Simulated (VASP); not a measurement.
Set up this calculation in VASP 6.6.1, as the native input.

| Item | Value |
| --- | --- |
| Task | single point |
| Functional | LDA |
| Potentials or basis | VASP PAW LDA potentials, release 64 (Y_sv, Co, Ge_d) |
| Cutoff | 600 eV |
| k mesh | 12 × 12 × 12 |
| Occupations | gaussian, width 0.1 eV |
| Spin | no spin polarisation |
| Dipole correction | no |
| Further INCAR settings | ALGO = Normal; EDIFF = 1e-06; NBANDS = 36 |

The structure of YCo2Ge2 lies in POSCAR:

```
YCo2Ge2
1.0
   -1.9324346289      1.9324346289      4.9617237755
    1.9324346289     -1.9324346289      4.9617237755
    1.9324346289      1.9324346289     -4.9617237755
Y Co Ge
1 2 2
Direct
    0.0000000000      0.0000000000      0.0000000000
    0.7500000000      0.2500000000      0.5000000000
    0.2500000000      0.7500000000      0.5000000000
    0.6279143217      0.6279143217      0.0000000000
    0.3720856783      0.3720856783      0.0000000000
```

The input as run:

INCAR

```
ALGO = Normal
EDIFF = 1E-6
ENCUT = 600
GGA = CA
GGA_COMPAT = False
ISIF = 2
ISMEAR = 0
LASPH = True
LCHARG = False
LREAL = False
LWAVE = False
NBANDS = 36
NELM = 120
PREC = Accurate
SIGMA = 0.1
```

KPOINTS

```
k-points
0
Gamma
  12 12 12
```

Potentials or basis: VASP PAW LDA potentials, release 64 (Y_sv, Co, Ge_d).

Run with:

```console
$ cat potpaw_LDA.64/Y_sv/POTCAR potpaw_LDA.64/Co/POTCAR potpaw_LDA.64/Ge_d/POTCAR > POTCAR
$ mpirun -np 1 vasp_std > vasp.out
```

Results of the run:

```json
{
  "Pressure": "0.3 GPa",
  "Largest force": "0.016 eV/Å",
  "Band gap on the k mesh": "zero (an odd number of electrons rules out a gap without spin polarisation)"
}
```

Caveat: the run has no spin polarisation.

Run time: 31 min on 1 thread of Intel Xeon 8259CL, with other jobs on the host, peak memory 0.69 GiB.
